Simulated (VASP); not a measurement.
# Fe (Fm-3m) in VASP: a series of runs, part 2 of 2

VASP 6.6.1. The steps go on from the part before.

### 5 Single point, PBE

This run uses another cell than the first one, of 10.27 Å³/atom, 1.064 times its volume.

INCAR

```
SYSTEM = Fe
ALGO = Normal ; EDIFF = 1E-7
ENCUT = 520 ; GGA = PE
ISIF = 2 ; ISMEAR = -1
LASPH = .True. ; LCHARG = .False.
LREAL = .False. ; LWAVE = .False.
NBANDS = 10 ; NELM = 100
PREC = Accurate ; SIGMA = 0.06122561905347299
```

KPOINTS

```
k-points
0
Gamma
  27 27 27
  0 0 0
```

POSCAR

```
Fe
1.0
    0.0000000000      1.7250450174      1.7250450174
    1.7250450174      0.0000000000      1.7250450174
    1.7250450174      1.7250450174      0.0000000000
Fe
1
Direct
    0.0000000000      0.0000000000      0.0000000000
```

Potentials or basis: VASP PAW PBE potentials, release 64 (Fe).

Launch:

```bash
cat potpaw_PBE.64/Fe/POTCAR > POTCAR
mpirun -np 1 vasp_std > vasp.out
```

OUTCAR:

```text
SYSTEM = Fe
   EDIFF = 1E-7
   ENCUT = 520
   GGA = PE
   ISIF = 2
   ISMEAR = -1
   LASPH = .True.
   LREAL = .False.
   NELM = 100
   PREC = Accurate

 ion  position               nearest neighbor table
   1  0.000  0.000  0.000-

  LATTYP: Found a face centered cubic cell.
 ALAT       =     3.4500900348

  Lattice vectors:

 A1 = (   0.0000000000,   1.7250450174,   1.7250450174)
 A2 = (   1.7250450174,   0.0000000000,   1.7250450174)
 A3 = (   1.7250450174,   1.7250450174,   0.0000000000)

Analysis of symmetry for initial positions (statically):
=====================================================================
 Subroutine PRICEL returns:
 Original cell was already a primitive cell.

 Routine SETGRP: Setting up the symmetry group for a
 face centered cubic supercell.

 Subroutine GETGRP returns: Found 48 space group operations
 (whereof 48 operations were pure point group operations)
 out of a pool of 48 trial point group operations.

The static configuration has the point symmetry O_h .

Analysis of symmetry for dynamics (positions and initial velocities):
=====================================================================
 Subroutine PRICEL returns:
 Original cell was already a primitive cell.

 Routine SETGRP: Setting up the symmetry group for a
 face centered cubic supercell.

 Subroutine GETGRP returns: Found 48 space group operations
 (whereof 48 operations were pure point group operations)
 out of a pool of 48 trial point group operations.

The dynamic configuration has the point symmetry O_h .

 Subroutine INISYM returns: Found 48 space group operations
 (whereof 48 operations are pure point group operations),
 and found     1 'primitive' translations

----------------------------------------------------------------------------------------

                                     Primitive cell

  volume of cell :      10.2667

  direct lattice vectors                    reciprocal lattice vectors
     0.000000000  1.725045017  1.725045017    -0.289847508  0.289847508  0.289847508
     1.725045017  0.000000000  1.725045017     0.289847508 -0.289847508  0.289847508
     1.725045017  1.725045017  0.000000000     0.289847508  0.289847508 -0.289847508

  length of vectors
     2.439582059  2.439582059  2.439582059     0.502030611  0.502030611  0.502030611

  position of ions in fractional coordinates (direct lattice)
     0.000000000  0.000000000  0.000000000

  ion indices of the primitive-cell ions
   primitive index   ion index
                 1           1

----------------------------------------------------------------------------------------

 KPOINTS: k-points

Automatic generation of k-mesh.
 Grid dimensions read from file:
 generate k-points for:   27   27   27

 Generating k-lattice:

  Cartesian coordinates                     Fractional coordinates (reciprocal lattice)
    -0.010735093  0.010735093  0.010735093     0.037037037  0.000000000  0.000000000
     0.010735093 -0.010735093  0.010735093     0.000000000  0.037037037  0.000000000
     0.010735093  0.010735093 -0.010735093     0.000000000  0.000000000  0.037037037

  Length of vectors
     0.018593726  0.018593726  0.018593726

  Shift w.r.t. Gamma in fractional coordinates (k-lattice)
     0.000000000  0.000000000  0.000000000

 Subroutine IBZKPT returns following result:
 ===========================================

 Found    560 irreducible k-points:

 Following reciprocal coordinates:
            Coordinates               Weight
  0.000000  0.000000  0.000000      1.000000
  0.037037  0.000000  0.000000      8.000000
  0.074074  0.000000  0.000000      8.000000
  0.111111  0.000000  0.000000      8.000000
  0.148148  0.000000  0.000000      8.000000
  0.185185  0.000000  0.000000      8.000000
[... 16 lines left out ...]
  0.333333  0.037037  0.000000     24.000000
  0.370370  0.037037  0.000000     24.000000
 [... further k-points ...]
   k-points           NKPTS =    560   k-points in BZ     NKDIM =    560   number of bands    NBANDS=     10
   number of dos      NEDOS =    301   number of ions     NIONS =      1
   total plane-waves  NPLWV =   5832
   dimension x,y,z NGX =    18 NGY =   18 NGZ =   18
   dimension x,y,z NGXF=    36 NGYF=   36 NGZF=   36
   ions per type =               1
   NGX,Y,Z   is equivalent  to a cutoff of  12.27, 12.27, 12.27 a.u.
   NGXF,Y,Z  is equivalent  to a cutoff of  24.53, 24.53, 24.53 a.u.
 SYSTEM =  Fe
   PREC   = accura    normal or accurate (medium, high low for compatibility)
   ISTART =      0    job   : 0-new  1-cont  2-samecut
   ICHARG =      2    charge: 1-file 2-atom 10-const
   ISPIN  =      1    spin polarized calculation?
   LNONCOLLINEAR =      F non collinear calculations
   LSORBIT =      F    spin-orbit coupling
   LASPH  =      T    aspherical Exc in radial PAW
   ENCUT  =  520.0 eV  38.22 Ry    6.18 a.u.   4.54  4.54  4.54*2*pi/ulx,y,z
   NELM   =    100;   NELMIN=  2; NELMDL= -5     # of ELM steps
   EDIFF  = 0.1E-06   stopping-criterion for ELM
   LREAL  =      F    real-space projection
   EDIFFG = 0.1E-05   stopping-criterion for IOM
   NSW    =      0    number of steps for IOM
   IBRION =     -1    ionic relax: 0-MD 1-quasi-New 2-CG
   NFREE  =      0    steps in history (QN), initial steepest desc. (CG)
   ISIF   =      2    stress and relaxation
   ISYM   =      2    0-nonsym 1-usesym 2-fastsym
   POTIM  = 0.5000    time-step for ionic-motion
   TEBEG  =    0.0;   TEEND  =   0.0 temperature during run
   PSTRESS=    0.0 pullay stress
   NELECT =       8.0000    total number of electrons
   NUPDOWN=      -1.0000    fix difference up-down
   EMIN   =  10.00;   EMAX   =-10.00  energy-range for DOS
   EFERMI =   0.00;   METHOD = LEGACY
   ISMEAR =    -1;   SIGMA  =   0.06  broadening in eV -4-tet -1-fermi 0-gaus
   EFERMI_NEDOS =   21; number of points for ismear=-14 and -15
   IALGO  =     38    algorithm
   IMIX   =      4    mixing-type and parameters
     AMIX     =   0.40;   BMIX     =  1.00
     AMIX_MAG =   1.60;   BMIX_MAG =  1.00
  volume/ion in A,a.u.               =      10.27        69.28
  Fermi-wavevector in a.u.,A,eV,Ry     =   1.506472  2.846819 30.877849  2.269458
  Thomas-Fermi vector in A             =   2.617185
   LORBIT       =      0    0 simple, 1 ext, 2 COOP (PROOUT), +10 PAW based schemes
   GGA     = PE    functional components
   LHFCALC =     F    Hartree Fock is set to
   AEXX    =    0.0000 exact exchange contribution
   IVDW    =     0    specifies the selected vdW correction
   LEPSILON=     F    determine dielectric tensor
   LRPA    =     F    only Hartree local field effects (RPA)
 non-spin polarized calculation
  energy-cutoff  :      520.00
  volume of cell :       10.27
 maximum number of plane-waves:       291
   NGX =  9   NGY =  9   NGZ =  9

 number of electron       8.0000007 magnetization

 Free energy of the ion-electron system (eV)
  ---------------------------------------------------
  ext. energy  EPLUGINS =         0.00000000
  ---------------------------------------------------
  free energy    TOTEN  =        -8.08572309 eV

  energy without entropy =       -8.06387994  energy(sigma->0) =       -8.07480152

 E-fermi :   6.7629     XC(G=0): -13.7489

 val. band max:        6.7628946833   @ k =   0.1111   0.0741   0.0000
 cond. band min:       6.7634943814   @ k =   0.3704   0.2963   0.0741
 fundamental gap:      0.0005996982
 Fermi energy:         6.7628968769

 k-point     1 :       0.0000    0.0000    0.0000
  band No.  band energies     occupation
      1      -2.0496      2.00000
      2       5.1451      2.00000
      3       5.1451      2.00000
      4       5.1451      2.00000
      5       6.6894      1.53745
      6       6.6894      1.53745
      7      30.0663      0.00000
      8      35.5499      0.00000
      9      35.5499      0.00000
     10      35.5500      0.00000

 k-point     2 :       0.0370    0.0000    0.0000
  band No.  band energies     occupation
      1      -1.9911      2.00000
      2       5.1228      2.00000
      3       5.1625      2.00000
      4       5.1625      2.00000
      5       6.6807      1.58598
      6       6.6807      1.58598
      7      30.0149      0.00000
      8      34.7201      0.00000
      9      35.4796      0.00000
     10      35.4796      0.00000
[... 274 lines left out ...]
 k-point    24 :       0.3704    0.0370    0.0000
  band No.  band energies     occupation
      1       1.6299      2.00000
      2       5.1509      2.00000
      3       5.2244      2.00000
      4       5.2522      2.00000
      5       7.3559      0.00012
      6       7.4496      0.00003
      7      18.4746      0.00000
      8      29.2016      0.00000
      9      32.6670      0.00000
     10      34.8457      0.00000

 [... further k-points ...]
[... 5 lines left out ...]
  --------------------------------------------------------------------------------------
  -------------------------------------------------------------------------------------
  Total       -0.0474569     -0.0474569     -0.0474569     -0.0000000     -0.0000000     -0.0000000
  in kB       -7.4059116     -7.4059116     -7.4059116     -0.0000000     -0.0000000     -0.0000000
  external PRESSURE =      -7.4059116 kB  Pullay stress =       0.0000000 kB

 VOLUME and BASIS-vectors are now :
 -----------------------------------------------------------------------------
  energy-cutoff  :      520.00
  volume of cell :       10.27
      direct lattice vectors                 reciprocal lattice vectors
     0.000000000  1.725045017  1.725045017    -0.289847508  0.289847508  0.289847508
     1.725045017  0.000000000  1.725045017     0.289847508 -0.289847508  0.289847508
     1.725045017  1.725045017  0.000000000     0.289847508  0.289847508 -0.289847508

 POSITION                                       TOTAL-FORCE (eV/Angst)
 -----------------------------------------------------------------------------------
      0.00000      0.00000      0.00000         0.000000      0.000000      0.000000
 -----------------------------------------------------------------------------------
    total drift:                                0.000000     -0.000000     -0.000000

  FREE ENERGIE OF THE ION-ELECTRON SYSTEM (eV)
  ---------------------------------------------------
  free  energy   TOTEN  =        -8.0857230937 eV

  energy  without entropy=       -8.0638799449  energy(sigma->0) =       -8.07480152
```

OSZICAR:

```text
N       E                     dE             d eps       ncg     rms          rms(c)
DAV:   1     0.168224441001E+02    0.16822E+02   -0.44173E+03 11718   0.106E+03
DAV:   2    -0.912696263386E+01   -0.25949E+02   -0.24528E+02 11346   0.134E+02
DAV:   3    -0.965361507903E+01   -0.52665E+00   -0.52258E+00 12488   0.240E+01
DAV:   4    -0.965560530437E+01   -0.19902E-02   -0.19899E-02 11982   0.135E+00
DAV:   5    -0.965561909648E+01   -0.13792E-04   -0.13792E-04 12098   0.109E-01    0.121E+01
DAV:   6    -0.821146271695E+01    0.14442E+01   -0.13091E+01 12210   0.563E+01    0.192E+00
DAV:   7    -0.810522146757E+01    0.10624E+00   -0.70795E-01 12350   0.128E+01    0.739E-01
DAV:   8    -0.809099460783E+01    0.14227E-01   -0.90222E-03 16482   0.936E-01    0.326E-01
DAV:   9    -0.808573700907E+01    0.52576E-02   -0.38294E-03 13812   0.385E-01    0.557E-02
DAV:  10    -0.808572394130E+01    0.13068E-04   -0.38003E-05 15046   0.790E-02    0.190E-02
DAV:  11    -0.808572284409E+01    0.10972E-05   -0.10922E-06 11938   0.967E-03    0.108E-03
DAV:  12    -0.808572295960E+01   -0.11551E-06   -0.48415E-09  6940   0.772E-04    0.677E-04
DAV:  13    -0.808572309727E+01   -0.13767E-06   -0.44895E-09  5768   0.673E-04    0.469E-05
DAV:  14    -0.808572309370E+01    0.35769E-08   -0.17053E-10  5696   0.211E-04
   1 F= -.80857231E+01 E0= -.80748015E+01  d E =-.218431E-01
```

stdout:

```text
POSCAR found type information on POSCAR Fe
 POSCAR found :  1 types and       1 ions
 scaLAPACK will be used
 LDA part: xc-table for (Slater+PW92), standard interpolation
 POSCAR, INCAR and KPOINTS ok, starting setup
 FFT: planning ... GRIDC
 FFT: planning ... GRID_SOFT
 FFT: planning ... GRID
 WAVECAR not read
 entering main loop
```

It took 83 s on 1 thread of Intel Xeon 6975P-C, shared host; peak memory 0.17 GiB.

Results:

```yaml
Free_energy: -8.0857 eV
Pressure: -0.7 GPa
Band_gap_on_the_k_mesh: zero (band 4 reaches 8.01 eV, above the bottom of band 5 at 5.96 eV)
```

Caveat: the run has no spin polarisation. Spin polarisation is off, so any magnetic state and its effect on volume and gap are missing.

### 6 Summary

```csv
cell,gap on the mesh (eV),pressure (GPa)
"a = 2.390 Å, angles 60.0°, 1 atom",none,19.3
"a = 2.407 Å, angles 60.0°, 1 atom",none,11.9
"a = 2.423 Å, angles 60.0°, 1 atom",none,5.2
"a = 2.440 Å, angles 60.0°, 1 atom",none,-0.7
```

Alike in all rows: task single point; level PBE; potentials or basis VASP PAW PBE potentials, release 64 (Fe); no spin polarisation; k mesh 27 × 27 × 27; cutoff (eV) 520; smearing fermi-dirac 0.0612256 eV.

Caveats: the run has no spin polarisation.

Absolute energies hang on the potentials; compare differences alone.
